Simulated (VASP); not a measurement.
Write the native input for VASP 6.6.1 that does the following.

```
Task                   : single point
Functional             : PBE
Potentials or basis    : VASP PAW PBE potentials, release 64 (Ta_pv, W_sv, O)
Cutoff                 : 600 eV
k mesh                 : 4 × 4 × 4
Occupations            : gaussian, width 0.1 eV
Spin                   : collinear spin
Starting moments       : [1.0, 1.0, 1.0, 0.0, 0.0, 0.0] μB
Dipole correction      : no
Further INCAR settings : ALGO = Normal; EDIFF = 1e-06; NBANDS = 42
```

The structure of Ta3WO2 lies in POSCAR:

```
Ta3WO2
1.0
    4.3005730242      0.0000000000      0.0000000000
    0.0000000000      4.3005730242      0.0000000000
    0.0000000000      0.0000000000      4.3532418439
Ta W O
3 1 2
Direct
    0.0000000000      0.5000000000      1.0961773012
    0.5000000000      0.0000000000      1.0961773012
    0.5000000000      0.5000000000      0.5961340621
    0.0000000000      0.0000000000      0.5963132396
    0.0000000000      0.0000000000      0.0964089539
    0.5000000000      0.5000000000      0.0960936120
```

The cell was generated, and may not be a known phase.

The input as run:

INCAR

```
  ALGO = Normal
  EDIFF = 1E-6
  ENCUT = 600
  GGA = PE
  GGA_COMPAT = False
  ISIF = 2
  ISMEAR = 0
  ISPIN = 2
  LASPH = True
  LCHARG = False
  LMAXMIX = 4
  LORBIT = 11
  LREAL = False
  LWAVE = False
  MAGMOM = 1 1 1 0 0 0
  NBANDS = 42
  NELM = 200
  PREC = Accurate
  SIGMA = 0.1
```

KPOINTS

```
k-points
0
Gamma
  4 4 4
```

Potentials or basis: VASP PAW PBE potentials, release 64 (Ta_pv, W_sv, O).

Launch:

```sh
$ cat potpaw_PBE.64/Ta_pv/POTCAR potpaw_PBE.64/W_sv/POTCAR potpaw_PBE.64/O/POTCAR > POTCAR
$ mpirun -np 1 vasp_std > vasp.out
```

Results of the run:

```yaml
Pressure: 0.3 GPa
Net_moment: 0.00 μB per cell
Valence_electrons_inside_the_program's_atomic_spheres: Ta 8.89, 8.81 (each value once); W 11.89; O 5.10, 5.11
```

Caveat: the k points lie up to 0.37 Å⁻¹ apart.

Wall time 89 s on 1 thread of Oxide Virtual Turin-like Processor, on a shared host, peak memory 0.28 GiB.
